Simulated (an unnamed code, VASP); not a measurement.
One calculation of Si, two programs

```
Si
1.0
     2.55503    0.00000    0.00000
    -1.27751    2.21272    0.00000
     0.00000    0.00000    2.52801
Si
1
Direct
  0.00000 0.00000 0.00000
```

Change from the starting cell: strain -0.025 along x and y, +0.025 along z, atoms carried along.

Alike in both runs: task single point; functional r2SCAN; k mesh 24 × 24 × 20; occupations gaussian, width 0.15 eV; no spin polarisation.

```csv
,VASP,unnamed code
version,VASP 6.6.1,unnamed code
potentials or method,"VASP PAW PBE potentials, release 64 (Si)","scalar-relativistic, plane waves, PAW"
plane-wave cutoff (eV),520,500
valence electrons in the cell,4,4
```

The unnamed code gave:

* gap on the k mesh at the Fermi level (eV): none
* pressure (GPa): 5.3
* traceless stress, the component that is largest in VASP (GPa): -8.93

Which values does VASP return?

gap on the k mesh at the Fermi level (eV): none; pressure (GPa): 5.2; traceless stress, the component that is largest in VASP (GPa): -8.98.

VASP's potentials were made for PBE, not for r2SCAN. A gap of «none» marks a metal or a gap that the smearing closes. With one functional, cell and mesh, what is left measures potentials, basis and numerics.

How long it took:

|  | VASP | unnamed code |
| --- | --- | --- |
| wall time | not given | 6.1 s |
| run on | 1 core | 1 thread |
| processor | Intel Xeon Platinum 8259CL (Skylake/Cascade Lake) | Intel Xeon at 2.7 GHz |
| launch command | `mpirun -np 1 vasp_std > vasp.out` | `dft run input.yaml --threads 1 --pin off --max-ram 2560MiB --backend cpu --events-out ev --progress --plain --runs-dir out` |

Each run was timed once on a shared host, so it is rough. A run may also have computed things that aren't shown. The unnamed code was a development build.
